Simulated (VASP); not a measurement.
# CdTe (F-43m) in VASP: a series of runs

The runs below take CdTe through single point, relaxation of cell and atoms, with PBE.

Everything below comes from runs of VASP 6.6.1. Logs are shortened: lines on timing, memory, paths and dates and some standing lists are left out, and cuts for length are marked.

## (1) The cell of the first run

Symmetry: F-43m, No. 216, cubic system. The conventional cell has a = 6.619 Å, b = 6.619 Å, c = 6.619 Å, α = 90.00°, β = 90.00°, γ = 90.00°. Within 3.8 Å of Cd (site symmetry -43m) lie 4 Te at 2.87 Å. Te (site symmetry -43m) has 4 Cd at 2.87 Å within 3.8 Å.

## (2) Single point, PBE

Contents of INCAR:

```
PREC = Accurate ; ENCUT = 520
EDIFF = 1E-6 ; ISMEAR = 0
SIGMA = 0.02 ; LREAL = False
LASPH = True ; NELM = 100
ALGO = Normal ; ISIF = 2
LWAVE = False ; LCHARG = False
GGA = PE ; NBANDS = 16
```

Contents of KPOINTS:

```
regular mesh
0
Gamma
  8 8 8
```

Contents of POSCAR:

```
CdTe
1.0
    0.0000000000      3.3096311561      3.3096311561
    3.3096311561      0.0000000000      3.3096311561
    3.3096311561      3.3096311561      0.0000000000
Cd Te
1 1
Direct
    0.0000000000      0.0000000000      0.0000000000
    0.7500000000      0.7500000000      0.7500000000
```

Potentials or basis: VASP PAW PBE potentials, release 64 (Cd, Te).

Started as:

```bash
> cat potpaw_PBE.64/Cd/POTCAR potpaw_PBE.64/Te/POTCAR > POTCAR
> mpirun -np 1 vasp_std > vasp.out
```

OUTCAR:

```text
PREC = Accurate
   ENCUT = 520
   EDIFF = 1E-6
   ISMEAR = 0
   LREAL = False
   LASPH = True
   NELM = 100
   ISIF = 2
   GGA = PE

 ion  position               nearest neighbor table
   1  0.000  0.000  0.000-   2 2.87   2 2.87   2 2.87   2 2.87
   2  0.750  0.750  0.750-   1 2.87   1 2.87   1 2.87   1 2.87

  LATTYP: Found a face centered cubic cell.
 ALAT       =     6.6192623122

  Lattice vectors:

 A1 = (   0.0000000000,   3.3096311561,   3.3096311561)
 A2 = (   3.3096311561,   0.0000000000,   3.3096311561)
 A3 = (   3.3096311561,   3.3096311561,   0.0000000000)

Analysis of symmetry for initial positions (statically):
=====================================================================
 Subroutine PRICEL returns:
 Original cell was already a primitive cell.

 Routine SETGRP: Setting up the symmetry group for a
 face centered cubic supercell.

 Subroutine GETGRP returns: Found 24 space group operations
 (whereof 24 operations were pure point group operations)
 out of a pool of 48 trial point group operations.

The static configuration has the point symmetry T_d .

Analysis of symmetry for dynamics (positions and initial velocities):
=====================================================================
 Subroutine PRICEL returns:
 Original cell was already a primitive cell.

 Routine SETGRP: Setting up the symmetry group for a
 face centered cubic supercell.

 Subroutine GETGRP returns: Found 24 space group operations
 (whereof 24 operations were pure point group operations)
 out of a pool of 48 trial point group operations.

The dynamic configuration has the point symmetry T_d .

 Subroutine INISYM returns: Found 24 space group operations
 (whereof 24 operations are pure point group operations),
 and found     1 'primitive' translations

----------------------------------------------------------------------------------------

                                     Primitive cell

  volume of cell :      72.5051

  direct lattice vectors                    reciprocal lattice vectors
     0.000000000  3.309631156  3.309631156    -0.151074236  0.151074236  0.151074236
     3.309631156  0.000000000  3.309631156     0.151074236 -0.151074236  0.151074236
     3.309631156  3.309631156  0.000000000     0.151074236  0.151074236 -0.151074236

  length of vectors
     4.680525267  4.680525267  4.680525267     0.261668253  0.261668253  0.261668253

  position of ions in fractional coordinates (direct lattice)
     0.000000000  0.000000000  0.000000000
     0.750000000  0.750000000  0.750000000

  ion indices of the primitive-cell ions
   primitive index   ion index
                 1           1
                 2           2

----------------------------------------------------------------------------------------

 KPOINTS: regular mesh

Automatic generation of k-mesh.
 Grid dimensions read from file:
 generate k-points for:    8    8    8

 Generating k-lattice:

  Cartesian coordinates                     Fractional coordinates (reciprocal lattice)
    -0.018884280  0.018884280  0.018884280     0.125000000  0.000000000  0.000000000
     0.018884280 -0.018884280  0.018884280     0.000000000  0.125000000  0.000000000
     0.018884280  0.018884280 -0.018884280     0.000000000  0.000000000  0.125000000

  Length of vectors
     0.032708532  0.032708532  0.032708532

  Shift w.r.t. Gamma in fractional coordinates (k-lattice)
     0.000000000  0.000000000  0.000000000

 Subroutine IBZKPT returns following result:
 ===========================================

 Found     29 irreducible k-points:

 Following reciprocal coordinates:
            Coordinates               Weight
  0.000000  0.000000  0.000000      1.000000
  0.125000  0.000000  0.000000      8.000000
  0.250000  0.000000  0.000000      8.000000
  0.375000  0.000000  0.000000      8.000000
  0.500000  0.000000  0.000000      4.000000
  0.125000  0.125000  0.000000      6.000000
[... 16 lines left out ...]
  0.500000  0.250000  0.125000     48.000000
 -0.375000  0.250000  0.125000     24.000000
 [... further k-points ...]
   k-points           NKPTS =     29   k-points in BZ     NKDIM =     29   number of bands    NBANDS=     16
   number of dos      NEDOS =    301   number of ions     NIONS =      2
   total plane-waves  NPLWV =  46656
   dimension x,y,z NGX =    36 NGY =   36 NGZ =   36
   dimension x,y,z NGXF=    72 NGYF=   72 NGZF=   72
   ions per type =               1   1
   NGX,Y,Z   is equivalent  to a cutoff of  12.79, 12.79, 12.79 a.u.
   NGXF,Y,Z  is equivalent  to a cutoff of  25.57, 25.57, 25.57 a.u.
 SYSTEM =  unknown system
   PREC   = accura    normal or accurate (medium, high low for compatibility)
   ISTART =      0    job   : 0-new  1-cont  2-samecut
   ICHARG =      2    charge: 1-file 2-atom 10-const
   ISPIN  =      1    spin polarized calculation?
   LNONCOLLINEAR =      F non collinear calculations
   LSORBIT =      F    spin-orbit coupling
   LASPH  =      T    aspherical Exc in radial PAW
   ENCUT  =  520.0 eV  38.22 Ry    6.18 a.u.   8.70  8.70  8.70*2*pi/ulx,y,z
   NELM   =    100;   NELMIN=  2; NELMDL= -5     # of ELM steps
   EDIFF  = 0.1E-05   stopping-criterion for ELM
   LREAL  =      F    real-space projection
   EDIFFG = 0.1E-04   stopping-criterion for IOM
   NSW    =      0    number of steps for IOM
   IBRION =     -1    ionic relax: 0-MD 1-quasi-New 2-CG
   NFREE  =      0    steps in history (QN), initial steepest desc. (CG)
   ISIF   =      2    stress and relaxation
   ISYM   =      2    0-nonsym 1-usesym 2-fastsym
   POTIM  = 0.5000    time-step for ionic-motion
   TEBEG  =    0.0;   TEEND  =   0.0 temperature during run
   PSTRESS=    0.0 pullay stress
   NELECT =      18.0000    total number of electrons
   NUPDOWN=      -1.0000    fix difference up-down
   EMIN   =  10.00;   EMAX   =-10.00  energy-range for DOS
   EFERMI =   0.00;   METHOD = LEGACY
   ISMEAR =     0;   SIGMA  =   0.02  broadening in eV -4-tet -1-fermi 0-gaus
   EFERMI_NEDOS =   21; number of points for ismear=-14 and -15
   IALGO  =     38    algorithm
   IMIX   =      4    mixing-type and parameters
     AMIX     =   0.40;   BMIX     =  1.00
     AMIX_MAG =   1.60;   BMIX_MAG =  1.00
  volume/ion in A,a.u.               =      36.25       244.64
  Fermi-wavevector in a.u.,A,eV,Ry     =   1.028907  1.944352 14.403799  1.058649
  Thomas-Fermi vector in A             =   2.162927
   LORBIT       =      0    0 simple, 1 ext, 2 COOP (PROOUT), +10 PAW based schemes
   GGA     = PE    functional components
   LHFCALC =     F    Hartree Fock is set to
   AEXX    =    0.0000 exact exchange contribution
   IVDW    =     0    specifies the selected vdW correction
   LEPSILON=     F    determine dielectric tensor
   LRPA    =     F    only Hartree local field effects (RPA)
 non-spin polarized calculation
 Gauss-broadening in eV      SIGMA  =   0.02
  energy-cutoff  :      520.00
  volume of cell :       72.51
 maximum number of plane-waves:      1964
   NGX = 17   NGY = 17   NGZ = 17

 number of electron      18.0000006 magnetization

 Free energy of the ion-electron system (eV)
  ---------------------------------------------------
  ext. energy  EPLUGINS =         0.00000000
  ---------------------------------------------------
  free energy    TOTEN  =        -4.81206775 eV

  energy without entropy =       -4.81206775  energy(sigma->0) =       -4.81206775

 E-fermi :   1.8967     XC(G=0):  -8.3071

 val. band max:        1.7930096121   @ k =   0.0000   0.0000   0.0000
 cond. band min:       2.3744577130   @ k =   0.0000   0.0000   0.0000
 fundamental gap:      0.5814481009
 Fermi energy:         1.8967481931

 k-point     1 :       0.0000    0.0000    0.0000
  band No.  band energies     occupation
      1      -9.0385      2.00000
      2      -6.2949      2.00000
      3      -6.2949      2.00000
      4      -6.2949      2.00000
      5      -6.0784      2.00000
      6      -6.0784      2.00000
[... 8 lines left out ...]
     15      11.0389      0.00000
     16      11.0389      0.00000

 k-point     2 :       0.1250    0.0000    0.0000
  band No.  band energies     occupation
      1      -8.9884      2.00000
      2      -6.2857      2.00000
      3      -6.2857      2.00000
      4      -6.2524      2.00000
      5      -6.0791      2.00000
      6      -6.0791      2.00000
[... 8 lines left out ...]
     15      10.3976      0.00000
     16      10.3976      0.00000

 k-point     3 :       0.2500    0.0000    0.0000
  band No.  band energies     occupation
      1      -8.8673      2.00000
      2      -6.2653      2.00000
      3      -6.2653      2.00000
      4      -6.1152      2.00000
      5      -6.0785      2.00000
      6      -6.0785      2.00000
[... 8 lines left out ...]
     15      10.1977      0.00000
     16      10.1977      0.00000

 k-point     4 :       0.3750    0.0000    0.0000
  band No.  band energies     occupation
      1      -8.7477      2.00000
      2      -6.2482      2.00000
      3      -6.2482      2.00000
      4      -6.0741      2.00000
      5      -6.0741      2.00000
      6      -5.9015      2.00000
[... 8 lines left out ...]
     15      10.9414      0.00000
     16      10.9414      0.00000

 k-point     5 :       0.5000    0.0000    0.0000
  band No.  band energies     occupation
      1      -8.6991      2.00000
      2      -6.2423      2.00000
      3      -6.2423      2.00000
      4      -6.0709      2.00000
      5      -6.0709      2.00000
      6      -5.7750      2.00000
[... 8 lines left out ...]
     15      11.9459      0.00000
     16      11.9459      0.00000

 k-point     6 :       0.1250    0.1250    0.0000
  band No.  band energies     occupation
      1      -8.9718      2.00000
      2      -6.2768      2.00000
      3      -6.2768      2.00000
      4      -6.2505      2.00000
      5      -6.0834      2.00000
      6      -6.0747      2.00000
[... 8 lines left out ...]
     15      10.2287      0.00000
     16      11.1738      0.00000

 k-point     7 :       0.2500    0.1250    0.0000
  band No.  band energies     occupation
      1      -8.8746      2.00000
      2      -6.2614      2.00000
      3      -6.2554      2.00000
      4      -6.1553      2.00000
      5      -6.0786      2.00000
      6      -6.0715      2.00000
[... 8 lines left out ...]
     15      10.9996      0.00000
     16      11.0385      0.00000

 k-point     8 :       0.3750    0.1250    0.0000
  band No.  band energies     occupation
      1      -8.7553      2.00000
      2      -6.2452      2.00000
      3      -6.2365      2.00000
      4      -6.0954      2.00000
      5      -6.0685      2.00000
      6      -5.9378      2.00000
[... 8 lines left out ...]
     15      10.9240      0.00000
     16      11.4755      0.00000

 k-point     9 :       0.5000    0.1250    0.0000
  band No.  band energies     occupation
      1      -8.6843      2.00000
      2      -6.2356      2.00000
      3      -6.2298      2.00000
      4      -6.0824      2.00000
      5      -6.0695      2.00000
      6      -5.7616      2.00000
[... 8 lines left out ...]
     15      11.4501      0.00000
     16      11.9880      0.00000
[... 172 lines left out ...]
 k-point    19 :       0.5000    0.3750    0.0000
  band No.  band energies     occupation
      1      -8.6112      2.00000
      2      -6.1834      2.00000
      3      -6.1715      2.00000
      4      -6.1384      2.00000
      5      -6.0573      2.00000
      6      -5.6794      2.00000
[... 8 lines left out ...]
     15      12.3855      0.00000
     16      12.9682      0.00000

 k-point    20 :      -0.3750    0.3750    0.0000
  band No.  band energies     occupation
      1      -8.6053      2.00000
      2      -6.1992      2.00000
      3      -6.1809      2.00000
      4      -6.1148      2.00000
      5      -6.0666      2.00000
      6      -5.6219      2.00000
[... 8 lines left out ...]
     15      11.3144      0.00000
     16      13.8002      0.00000

 k-point    21 :       0.5000    0.5000    0.0000
  band No.  band energies     occupation
      1      -8.5957      2.00000
      2      -6.1607      2.00000
      3      -6.1607      2.00000
      4      -6.1582      2.00000
      5      -6.0528      2.00000
      6      -5.6562      2.00000
[... 8 lines left out ...]
     15      12.4917      0.00000
     16      13.1433      0.00000

 k-point    22 :       0.3750    0.2500    0.1250
  band No.  band energies     occupation
      1      -8.7789      2.00000
      2      -6.2419      2.00000
      3      -6.2321      2.00000
      4      -6.1128      2.00000
      5      -6.0700      2.00000
      6      -5.9922      2.00000
[... 8 lines left out ...]
     15      11.4489      0.00000
     16      12.0423      0.00000

 k-point    23 :       0.5000    0.2500    0.1250
  band No.  band energies     occupation
      1      -8.6855      2.00000
      2      -6.2256      2.00000
      3      -6.2172      2.00000
      4      -6.0994      2.00000
      5      -6.0699      2.00000
      6      -5.8029      2.00000
[... 8 lines left out ...]
     15      11.6062      0.00000
     16      12.3584      0.00000

 k-point    24 :      -0.3750    0.2500    0.1250
  band No.  band energies     occupation
      1      -8.6478      2.00000
      2      -6.2210      2.00000
      3      -6.2113      2.00000
      4      -6.0903      2.00000
      5      -6.0734      2.00000
      6      -5.6944      2.00000
[... 8 lines left out ...]
     15      11.8015      0.00000
     16      12.2335      0.00000

 [... further k-points ...]
[... 5 lines left out ...]
  --------------------------------------------------------------------------------------
  -------------------------------------------------------------------------------------
  Total        0.0444167      0.0444167      0.0444167     -0.0000000      0.0000000      0.0000000
  in kB        0.9814947      0.9814947      0.9814947     -0.0000000      0.0000000      0.0000000
  external PRESSURE =       0.9814947 kB  Pullay stress =       0.0000000 kB

 VOLUME and BASIS-vectors are now :
 -----------------------------------------------------------------------------
  energy-cutoff  :      520.00
  volume of cell :       72.51
      direct lattice vectors                 reciprocal lattice vectors
     0.000000000  3.309631156  3.309631156    -0.151074236  0.151074236  0.151074236
     3.309631156  0.000000000  3.309631156     0.151074236 -0.151074236  0.151074236
     3.309631156  3.309631156  0.000000000     0.151074236  0.151074236 -0.151074236

 POSITION                                       TOTAL-FORCE (eV/Angst)
 -----------------------------------------------------------------------------------
      0.00000      0.00000      0.00000         0.000000      0.000000      0.000000
      4.96445      4.96445      4.96445        -0.000000     -0.000000     -0.000000
 -----------------------------------------------------------------------------------
    total drift:                                0.000000      0.000000      0.000001

  FREE ENERGIE OF THE ION-ELECTRON SYSTEM (eV)
  ---------------------------------------------------
  free  energy   TOTEN  =        -4.8120677487 eV

  energy  without entropy=       -4.8120677487  energy(sigma->0) =       -4.81206775
```

Wall time 63 s (1 thread of AMD EPYC, shared host); peak memory 0.18 GiB.

What came out:

```
Free energy            : -4.8121 eV
Pressure               : 0.1 GPa
Band gap on the k mesh : 0.58 eV, direct
```

Caveat: spin-orbit coupling is left out, which moves the levels of the heavy elements.

## (3) Relaxation of cell and atoms, PBE

This run uses another cell than the first one, of 35.36 Å³/atom, 0.975 times its volume.

Contents of INCAR:

```
SYSTEM = CdTe
ALGO = Normal ; EDIFF = 1E-6
EDIFFG = -0.005 ; ENCUT = 600
GGA = PE ; IBRION = 2
ISIF = 3 ; ISMEAR = 0
LASPH = .TRUE. ; LCHARG = .FALSE.
LREAL = .FALSE. ; LWAVE = .FALSE.
NELM = 60 ; NSW = 100
PREC = Accurate ; SIGMA = 0.02
```

Contents of KPOINTS:

```
k-points
0
G
  8 8 8
  0 0 0
```

Contents of POSCAR:

```
CdTe
1.0
    0.0000000000      3.2821135600      3.2821135600
    3.2821135600      0.0000000000      3.2821135600
    3.2821135600      3.2821135600      0.0000000000
Cd Te
1 1
Direct
    0.0000000000      0.0000000000      0.0000000000
    0.7500000000      0.7500000000      0.7500000000
```

Potentials or basis: VASP PAW PBE potentials, release 64 (Cd, Te).

Started as:

```bash
> cat potpaw_PBE.64/Cd/POTCAR potpaw_PBE.64/Te/POTCAR > POTCAR
> mpirun -np 1 vasp_std > vasp.out
```

It took 2.6 min on 1 thread of AMD EPYC, shared host; peak memory 0.22 GiB.

Results (log left out):

```
Free energy                            : -4.8114 eV
Relaxed volume                         : 36.31 Å³/atom
Relaxed cell                           : a = 4.683 Å, b = 4.683 Å, c = 4.683 Å, α = 60.00°, β = 60.00°, γ = 60.00°
Space group after relaxing (to 0.05 Å) : F-43m (No. 216)
Energy gained by relaxing              : 2.9 meV/atom
Ionic steps                            : 3
Pressure after relaxing                : 0.0 GPa
Band gap on the k mesh                 : 0.58 eV, direct
```

Step by step:
| step | energy change (eV) | largest force (eV/Å) | pressure (GPa) | volume (Å³) |
| --- | --- | --- | --- | --- |
| 1 | 0.0000 | 0.0000 | 1.00 | 70.71 |
| 2 | -0.0056 | 0.0000 | -0.18 | 72.99 |
| 3 | -0.0058 | 0.0000 | 0.00 | 72.61 |

Final structure:
```
Cd Te
1.0
     0.00000    3.31125    3.31125
     3.31125    0.00000    3.31125
     3.31125    3.31125    0.00000
Cd Te
1 1
Cartesian
  0.0000 0.0000 0.0000
  4.9669 4.9669 4.9669
```

Levels at points of the mesh, in eV from the valence-band top:
```csv
k point,band 6,band 7,band 8,band 9,band 10,band 11,band 12,band 13
"(0.00, 0.00, 0.00)",-7.87,0.00,0.00,0.00,0.58,4.64,4.64,4.64
"(0.50, 0.00, 0.00)",-7.57,-4.07,-0.68,-0.68,1.75,5.21,5.21,7.01
"(0.50, 0.50, 0.00)",-7.45,-4.00,-1.65,-1.65,2.67,2.75,8.50,8.80
```

Caveat: spin-orbit coupling is left out, which moves the levels of the heavy elements. A hybrid or GW would open this gap; PBE tends to underestimate it.
